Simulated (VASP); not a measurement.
# LiH (Fm-3m) in VASP: G0W0 quasiparticle levels with PBE

Aim: the G0W0 quasiparticle levels of LiH with PBE.

Program: VASP 6.6.1. These are calculated values, not measurements. Logs are shortened: lines on timing, memory, paths and dates and some standing lists are left out, and cuts for length are marked.

### Step 1. The cell of the first run

Symmetry: Fm-3m, No. 225, cubic system. The conventional cell has a = 3.997 Å, b = 3.997 Å, c = 3.997 Å, α = 90.00°, β = 90.00°, γ = 90.00°. Within 2.6 Å of Li (site symmetry m-3m) lie 6 H at 2.00 Å. H (site symmetry m-3m) has 6 Li at 2.00 Å within 2.6 Å.

### Step 2. G0W0 quasiparticle levels, PBE

POSCAR reads:

```
LiH
1.0
    0.0000000000      1.9984726919      1.9984726919
    1.9984726919      0.0000000000      1.9984726919
    1.9984726919      1.9984726919      0.0000000000
Li H
1 1
Direct
    0.0000000000      0.0000000000      0.0000000000
    0.5000000000      0.5000000000      0.5000000000
```

INCAR.step1 reads:

```
SYSTEM = LiH
PREC = Accurate ; ENCUT = 500
EDIFF = 1E-8 ; ISMEAR = 0
SIGMA = 0.01 ; LREAL = .FALSE.
LASPH = .TRUE. ; NELM = 100
ALGO = Normal ; LWAVE = .TRUE.
LCHARG = .FALSE. ; GGA = PE
```

INCAR.step2 reads:

```
SYSTEM = LiH
PREC = Accurate ; ENCUT = 500
EDIFF = 1E-8 ; ISMEAR = 0
SIGMA = 0.01 ; LREAL = .FALSE.
LASPH = .TRUE. ; NELM = 1
ALGO = Exact ; LWAVE = .TRUE.
LCHARG = .FALSE. ; GGA = PE
NBANDS = 119 ; LOPTICS = .TRUE.
ISTART = 1
```

INCAR.step3 reads:

```
SYSTEM = LiH
PREC = Accurate ; ENCUT = 500
EDIFF = 1E-8 ; ISMEAR = 0
SIGMA = 0.01 ; LREAL = .FALSE.
LASPH = .TRUE. ; ALGO = EVGW0
LWAVE = .FALSE. ; LCHARG = .FALSE.
GGA = PE ; NELMGW = 1
NBANDS = 119 ; ENCUTGW = 200
NOMEGA = 96 ; PRECFOCK = Fast
ISTART = 1 ; NBANDSGW = 9
OMEGAMAX = 20
```

KPOINTS reads:

```
Automatic mesh
0
G
  6 6 6
  0 0 0
```

Potentials or basis: VASP PAW PBE potentials, release 64 (Li_GW, H_GW).

Started as:

```bash
$ cat potpaw_PBE.64/Li_GW/POTCAR potpaw_PBE.64/H_GW/POTCAR > POTCAR
$ cp INCAR.step1 INCAR
$ mpirun -np 1 vasp_std > vasp.out
$ cp INCAR.step2 INCAR
$ mpirun -np 1 vasp_std > vasp.out
$ cp INCAR.step3 INCAR
$ mpirun -np 1 vasp_std > vasp.out
```

OUTCAR:

```text
SYSTEM = LiH
   PREC = Accurate
   ENCUT = 500
   EDIFF = 1E-8
   ISMEAR = 0
   LREAL = .FALSE.
   LASPH = .TRUE.
   GGA = PE
   NELMGW = 1
   ENCUTGW = 200
   PRECFOCK = Fast
   ISTART = 1

 ion  position               nearest neighbor table
   1  0.000  0.000  0.000-   2 2.00   2 2.00   2 2.00   2 2.00   2 2.00   2 2.00
   2  0.500  0.500  0.500-   1 2.00   1 2.00   1 2.00   1 2.00   1 2.00   1 2.00

  LATTYP: Found a face centered cubic cell.
 ALAT       =     3.9969453838

  Lattice vectors:

 A1 = (   0.0000000000,   1.9984726919,   1.9984726919)
 A2 = (   1.9984726919,   0.0000000000,   1.9984726919)
 A3 = (   1.9984726919,   1.9984726919,   0.0000000000)

Analysis of symmetry for initial positions (statically):
=====================================================================
 Subroutine PRICEL returns:
 Original cell was already a primitive cell.

 Routine SETGRP: Setting up the symmetry group for a
 face centered cubic supercell.

 Subroutine GETGRP returns: Found 48 space group operations
 (whereof 48 operations were pure point group operations)
 out of a pool of 48 trial point group operations.

The static configuration has the point symmetry O_h .

Analysis of symmetry for dynamics (positions and initial velocities):
=====================================================================
 Subroutine PRICEL returns:
 Original cell was already a primitive cell.

 Routine SETGRP: Setting up the symmetry group for a
 face centered cubic supercell.

 Subroutine GETGRP returns: Found 48 space group operations
 (whereof 48 operations were pure point group operations)
 out of a pool of 48 trial point group operations.

The dynamic configuration has the point symmetry O_h .

 Subroutine INISYM returns: Found 48 space group operations
 (whereof 48 operations are pure point group operations),
 and found     1 'primitive' translations

----------------------------------------------------------------------------------------

                                     Primitive cell

  volume of cell :      15.9634

  direct lattice vectors                    reciprocal lattice vectors
     0.000000000  1.998472692  1.998472692    -0.250191059  0.250191059  0.250191059
     1.998472692  0.000000000  1.998472692     0.250191059 -0.250191059  0.250191059
     1.998472692  1.998472692  0.000000000     0.250191059  0.250191059 -0.250191059

  length of vectors
     2.826267185  2.826267185  2.826267185     0.433343627  0.433343627  0.433343627

  position of ions in fractional coordinates (direct lattice)
     0.000000000  0.000000000  0.000000000
     0.500000000  0.500000000  0.500000000

  ion indices of the primitive-cell ions
   primitive index   ion index
                 1           1
                 2           2

----------------------------------------------------------------------------------------

 KPOINTS: Automatic mesh

Automatic generation of k-mesh.
 Grid dimensions read from file:
 generate k-points for:    6    6    6

 Generating k-lattice:

  Cartesian coordinates                     Fractional coordinates (reciprocal lattice)
    -0.041698510  0.041698510  0.041698510     0.166666667  0.000000000  0.000000000
     0.041698510 -0.041698510  0.041698510     0.000000000  0.166666667  0.000000000
     0.041698510  0.041698510 -0.041698510     0.000000000  0.000000000  0.166666667

  Length of vectors
     0.072223938  0.072223938  0.072223938

  Shift w.r.t. Gamma in fractional coordinates (k-lattice)
     0.000000000  0.000000000  0.000000000

 Subroutine IBZKPT returns following result:
 ===========================================

 Found     16 irreducible k-points:

 Following reciprocal coordinates:
            Coordinates               Weight
  0.000000  0.000000  0.000000      1.000000
  0.166667  0.000000  0.000000      8.000000
  0.333333  0.000000  0.000000      8.000000
  0.500000  0.000000  0.000000      4.000000
  0.166667  0.166667  0.000000      6.000000
  0.333333  0.166667  0.000000     24.000000
[... 8 lines left out ...]
 -0.333333  0.333333  0.166667     24.000000
 -0.333333  0.500000  0.166667     12.000000
   k-points           NKPTS =     16   k-points in BZ     NKDIM =    216   number of bands    NBANDS=    119
   number of dos      NEDOS =    301   number of ions     NIONS =      2
   total plane-waves  NPLWV =  13824
   dimension x,y,z NGX =    24 NGY =   24 NGZ =   24
   dimension x,y,z NGXF=    48 NGYF=   48 NGZF=   48
   ions per type =               1   1
   NGX,Y,Z   is equivalent  to a cutoff of  14.12, 14.12, 14.12 a.u.
   NGXF,Y,Z  is equivalent  to a cutoff of  28.23, 28.23, 28.23 a.u.
 SYSTEM =  LiH
   PREC   = accura    normal or accurate (medium, high low for compatibility)
   ISTART =      1    job   : 0-new  1-cont  2-samecut
   ICHARG =      0    charge: 1-file 2-atom 10-const
   ISPIN  =      1    spin polarized calculation?
   LNONCOLLINEAR =      F non collinear calculations
   LSORBIT =      F    spin-orbit coupling
   LASPH  =      T    aspherical Exc in radial PAW
   ENCUT  =  500.0 eV  36.75 Ry    6.06 a.u.   5.15  5.15  5.15*2*pi/ulx,y,z
   NELM   =     60;   NELMIN=  2; NELMDL=  0     # of ELM steps
   EDIFF  = 0.1E-07   stopping-criterion for ELM
   LREAL  =      F    real-space projection
   EDIFFG = 0.1E-06   stopping-criterion for IOM
   NSW    =      0    number of steps for IOM
   IBRION =     -1    ionic relax: 0-MD 1-quasi-New 2-CG
   NFREE  =      0    steps in history (QN), initial steepest desc. (CG)
   ISIF   =      0    stress and relaxation
   ISYM   =      3    0-nonsym 1-usesym 2-fastsym
   POTIM  = 0.5000    time-step for ionic-motion
   TEBEG  =    0.0;   TEEND  =   0.0 temperature during run
   PSTRESS=    0.0 pullay stress
   NELECT =       2.0000    total number of electrons
   NUPDOWN=      -1.0000    fix difference up-down
   EMIN   =  10.00;   EMAX   =-10.00  energy-range for DOS
   EFERMI =   0.00;   METHOD = LEGACY
   ISMEAR =     0;   SIGMA  =   0.01  broadening in eV -4-tet -1-fermi 0-gaus
   EFERMI_NEDOS =   21; number of points for ismear=-14 and -15
   IALGO  =     38    algorithm
   IMIX   =      4    mixing-type and parameters
     AMIX     =   0.40;   BMIX     =  1.00
     AMIX_MAG =   1.60;   BMIX_MAG =  1.00
  volume/ion in A,a.u.               =       7.98        53.86
  Fermi-wavevector in a.u.,A,eV,Ry     =   0.819175  1.548016  9.130155  0.671047
  Thomas-Fermi vector in A             =   1.929933
   LORBIT       =      0    0 simple, 1 ext, 2 COOP (PROOUT), +10 PAW based schemes
   GGA     = PE    functional components
   LHFCALC =     T    Hartree Fock is set to
   PRECFOCK=fast      Normal, Fast or Accurate (Low or Medium for compatibility)
   ENCUT4O =  -1.0   cutoff for four orbital integrals eV
   NKREDX  =     1    reduce k-point grid by
   NKREDY  =     1    reduce k-point grid by
   NKREDZ  =     1    reduce k-point grid by
   AEXX    =    1.0000 exact exchange contribution
   HFSCREEN=    0.0000 screening length (either q_TF or 0.3 A-1)
   HFSCREENC=   0.0000 screening length for correlation (either q_TF or 0.3 A-1)
   ENCUTFOCK=  -1.0 apply spherical cutoff to Coloumb kernel
   IVDW    =     0    specifies the selected vdW correction
   LEPSILON=     F    determine dielectric tensor
   LRPA    =     F    only Hartree local field effects (RPA)
   LRPAFORCE           =     F    calculate RPA forces
   ENCUTGW             = 200.0    cutoff for response function in eV
   ENCUTGWSOFT         = 160.0    soft cutoff for Coulomb kernel in GW response function in eV
   ENCUTLF             =  -1.0    cutoff for local field effects
   NELMGW              =     1    number of iterations in solving QP/BSE equation
   NELMHF              =     1    number of iterations in the inner HF iteration
   NKREDLFX            =     1    NKREDLFY  =   1   NKREDLFZ  =   1
 non-spin polarized calculation
 Gauss-broadening in eV      SIGMA  =   0.01
  energy-cutoff  :      500.00
  volume of cell :       15.96
 maximum number of plane-waves:       419
 NGX is ok and might be reduce to    24
   NGX = 11   NGY = 11   NGZ = 11
 maximum number of plane-waves:       113

 QP shifts <psi_nk| G(iteration)W_0 |psi_nk>: iteration 1
 for sc-GW calculations column KS-energies equals QP-energies in previous step
 and V_xc(KS)=  KS-energies - (<T + V_ion + V_H > + <T+V_H+V_ion>^1  + <V_x>^1)

 k-point   1 :       0.0000    0.0000    0.0000
  band No.  KS-energies  QP-energies   sigma(KS)   V_xc(KS)     V^pw_x(r,r')   Z            occupation Imag(sigma)

      1      -8.1356      -9.6497     -11.6217      -9.3632     -15.2209       0.6704       2.0000       0.1974
      2      13.5626      14.0094     -10.6568     -11.3135      -4.1592       0.6804       0.0000      -0.9091
      3      15.3481      16.3383      -6.6456      -7.9775      -1.3823       0.7434       0.0000      -0.5397
      4      15.3481      16.3383      -6.6456      -7.9775      -1.3823       0.7434       0.0000      -0.5397
      5      15.3481      16.3383      -6.6456      -7.9775      -1.3823       0.7434       0.0000      -0.5397
      6      20.0866      20.5200      -6.8687      -7.2795      -1.1055       1.0550       0.0000      -2.2555
      7      20.0866      20.5200      -6.8687      -7.2795      -1.1055       1.0550       0.0000      -2.2555
      8      20.0866      20.5200      -6.8687      -7.2795      -1.1055       1.0550       0.0000      -2.2555
      9      21.7399      22.3202      -6.0693      -6.7841      -0.8226       0.8118       0.0000      -1.8371

 k-point   2 :       0.1667    0.0000    0.0000
  band No.  KS-energies  QP-energies   sigma(KS)   V_xc(KS)     V^pw_x(r,r')   Z            occupation Imag(sigma)

      1      -7.6422      -9.1459     -11.6486      -9.4227     -14.9982       0.6755       2.0000       0.1622
      2       9.9250      10.5182      -8.0141      -8.8140      -2.8650       0.7416       0.0000      -0.3635
      3      13.4960      14.0165      -8.9540      -9.6852      -2.9314       0.7119       0.0000      -0.8513
      4      14.5163      15.3735      -6.6534      -7.8045      -1.3742       0.7447       0.0000      -0.5835
      5      14.5163      15.3735      -6.6534      -7.8045      -1.3742       0.7447       0.0000      -0.5835
      6      20.0231      20.6826      -6.4519      -7.2752      -0.9296       0.8011       0.0000      -1.5796
      7      21.3497      22.3050      -6.6356      -7.6916      -1.1458       0.9046       0.0000      -1.9604
      8      21.3497      22.3050      -6.6356      -7.6916      -1.1458       0.9046       0.0000      -1.9604
      9      23.0418      24.1470      -6.8437      -8.0660      -1.4837       0.9042       0.0000      -2.2603

 k-point   3 :       0.3333    0.0000    0.0000
  band No.  KS-energies  QP-energies   sigma(KS)   V_xc(KS)     V^pw_x(r,r')   Z            occupation Imag(sigma)

      1      -6.3198      -7.7934     -11.7634      -9.6709     -14.5077       0.7042       2.0000       0.1069
      2       4.7009       5.2743      -7.2108      -7.9679      -3.0582       0.7573       0.0000      -0.0916
      3      11.7817      12.2628      -9.1529      -9.8336      -3.2918       0.7069       0.0000      -0.6466
      4      13.8874      14.6735      -6.5408      -7.6000      -1.2323       0.7422       0.0000      -0.5983
      5      13.8874      14.6735      -6.5408      -7.6000      -1.2323       0.7422       0.0000      -0.5983
      6      18.0596      18.7163      -7.4136      -8.2257      -1.7932       0.8087       0.0000      -1.5473
      7      18.0596      18.7163      -7.4136      -8.2257      -1.7932       0.8087       0.0000      -1.5473
      8      22.5815      23.3633      -6.3646      -7.2756      -0.8099       0.8582       0.0000      -1.7923
      9      27.7955      29.2480      -6.2056      -7.7266      -1.0273       0.9550       0.0000      -2.3161
[... 147 lines left out ...]
      1      -3.7480      -5.1375     -12.4435     -10.5675     -14.2023       0.7406       2.0000       0.0558
      2       2.5403       3.1491      -6.6885      -7.4700      -2.9157       0.7791       0.0000      -0.0700
      3       4.4618       5.0888      -7.3057      -8.1313      -3.1951       0.7593       0.0000      -0.0908
      4       9.8972      10.4667      -6.9476      -7.7171      -1.9822       0.7402       0.0000      -0.3278
      5      14.3961      15.1659      -7.3239      -8.3758      -1.6996       0.7318       0.0000      -0.7008
      6      21.3903      22.1491      -6.7625      -7.6348      -1.2340       0.8700       0.0000      -1.9826
      7      23.1660      24.0071      -6.5794      -7.5872      -1.0132       0.8345       0.0000      -2.0041
      8      25.1030      26.6018      -6.5431      -8.1586      -1.1812       0.9278       0.0000      -2.0497
      9      28.2588      30.1340      -6.9990      -9.0332      -1.6239       0.9218       0.0000      -2.5296

 k-point  16 :      -0.3333    0.5000    0.1667
  band No.  KS-energies  QP-energies   sigma(KS)   V_xc(KS)     V^pw_x(r,r')   Z            occupation Imag(sigma)

      1      -2.8168      -4.2297     -13.0804     -11.2062     -14.5946       0.7539       2.0000       0.0494
      2       1.3575       1.9759      -6.6473      -7.4347      -3.1051       0.7853       0.0000      -0.0615
      3       4.3959       5.0641      -6.6025      -7.4774      -2.4901       0.7637       0.0000      -0.0879
      4       8.9636       9.5776      -6.9238      -7.7525      -2.1538       0.7410       0.0000      -0.2326
      5      14.9797      15.6830      -7.5115      -8.4723      -1.7610       0.7319       0.0000      -0.7521
      6      17.3004      17.7065      -6.7884      -7.3128      -1.1758       0.7743       0.0000      -1.4719
      7      26.4808      27.7069      -6.0281      -7.3675      -0.8157       0.9154       0.0000      -2.1848
      8      26.7273      28.3597      -6.7662      -8.5913      -1.4353       0.8944       0.0000      -2.3202
      9      33.2738      35.7396      -6.0299      -9.0155      -1.1328       0.8259       0.0000      -2.1367
```

Wall time 2.6 min (1 thread of Intel Xeon 6975P-C (Granite Rapids), shared host); peak memory 0.4 GiB.

Results:

| Property | Result |
| --- | --- |
| Quasiparticle gap | 4.98 eV |
| Least direct quasiparticle gap | 4.98 eV |
| Band gap of the starting levels on the mesh | 2.98 eV |
| Least direct gap of the starting levels on the mesh | 2.98 eV |

Caveat: the k points lie up to 0.45 Å⁻¹ apart; bands, screening cutoff and mesh are small and nothing is extrapolated, so the quasiparticle values aren't converged.
